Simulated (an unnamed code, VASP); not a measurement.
# One calculation of Zn, two programs

The input INCAR:

```
PREC = Accurate
ENCUT = 520
EDIFF = 1E-6
ISMEAR = -1
SIGMA = 0.1
LREAL = F
LASPH = T
NELM = 80
ALGO = Normal
ISIF = 2
LWAVE = F
LCHARG = F
GGA = CA
NBANDS = 12
```

The input KPOINTS:

```
Automatic mesh
0
Gamma
  14 14 14
```

POSCAR

```
Zn
1.0
    2.4173587325      0.0000000000      0.0000000000
    0.0000000000      2.4173587325      0.0000000000
    0.0000000000      0.0000000000      2.4173587325
Zn
1
Direct
    0.0000000000      0.0000000000      0.0000000000
```

Input for the unnamed code:

```yaml
crystal:
  lattice:
    - [2.4173587325, 0.0, 0.0]
    - [0.0, 2.4173587325, 0.0]
    - [0.0, 0.0, 2.4173587325]
  atoms:
    - { symbol: Zn, position: [0.0, 0.0, 0.0] }
hamiltonian:
  xc: lda
  pseudopotentials:
    kind: paw
    paw:
      Zn: "pseudopotentials/Zn.paw"
basis:
  ecutwfc: 420
  fft_grid_basis: typed
kpoints:
  mp_grid: { grid: [14, 14, 14], shift: [0, 0, 0] }
magnetization:
  spin_polarized: false
scf:
  occupations: { method: fermi_dirac, width: 0.1 }
  lower_state_search: "off"
output:
  stress: true
```

Alike in both runs: task single point; functional LDA; k mesh 14 × 14 × 14; occupations fermi-dirac, width 0.1 eV; no spin polarisation.

|  | VASP | unnamed code |
| --- | --- | --- |
| version | VASP 6.6.1 | unnamed code |
| potentials or method | VASP PAW LDA potentials, release 64 (Zn), cutoff 520 eV | plane waves (420 eV) with PAW, scalar-relativistic |
| valence electrons in the cell | 12 | 12 |

The unnamed code gave:

| Quantity | Value |
| --- | --- |
| pressure (GPa) | 12.7 |

Q: What did VASP give for the same quantities?

A: Pressure (GPa): 13.6.

LDA's correlation is that of Perdew and Zunger in VASP and of Perdew and Wang (1992) in the unnamed code.

How long it took:

- unnamed code: 0.75 s of wall time on 2 threads of an Intel Xeon Platinum 8375C (Ice Lake).

Each run was timed once on a host shared with other jobs, which can slow it. A time includes anything else that the run computed. The unnamed code was a development build. These times show the scale of the cost.
